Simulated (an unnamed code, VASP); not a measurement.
Two plane-wave programs on BaTiO3

```xyz
5
Lattice="3.9499 0.0000 0.0000 0.0000 2.8290 2.8393 0.0000 -2.8290 2.8393" Properties=species:S:1:pos:R:3 pbc="T T T"
Ba    0.0000    0.0000    0.0080
Ti    1.9750    0.0000    2.8980
O     1.9750    1.3968    4.1958
O     1.9750   -1.3968    4.1958
O     0.0000    0.0000    2.7846
```

Change from the starting cell: polar distortion scaled by 0.70.

Alike in both runs: task single point; functional PBEsol; k mesh 10 × 10 × 10; no spin polarisation.

|  | VASP | unnamed code |
| --- | --- | --- |
| version | VASP 6.6.1 | unnamed code |
| potentials or method | VASP PAW PBE potentials, release 64 (Ba_sv, Ti_sv, O) | scalar-relativistic, plane waves, PAW |
| plane-wave cutoff (eV) | 600 | 420 |
| occupations | gaussian, width 0.01 eV | fixed |
| valence electrons in the cell | 40 | 40 |

```tsv
	VASP	unnamed code	unnamed code less VASP
gap on the k mesh at the Fermi level (eV)	1.91	1.97	+0.066
least direct gap on the mesh (eV)	2.16	2.18	+0.019
pressure (GPa)	0.5	-1.2	-1.72
traceless stress, the component that is largest in VASP (GPa)	1.03	1.01	-0.023
rms of the force components (eV/Å)	0.070	0.080	+0.0102
```

VASP's potentials were made for PBE, not for PBEsol, and the unnamed code warns of the same on its side. Atom by atom the forces differ by 0.013 eV/Å (rms over components).

Neither program's run includes spin-orbit coupling.

Time and hardware:

|  | VASP | unnamed code |
| --- | --- | --- |
| wall time | not given | 10 s |
| run on | 1 core | 4 threads |
| processor | virtual AMD Turin | Intel Xeon 6975P-C (Granite Rapids) |
| launch command | `mpirun -np 1 vasp_std > vasp.out` | `dft run input.yaml --threads 4 --pin off --max-ram 10240MiB --backend cpu --events-out ev --progress --plain --runs-dir out` |

Each time is that of a single run on a host shared with other jobs, which can slow it. A run may also have computed things that aren't shown. The unnamed code was a development build.
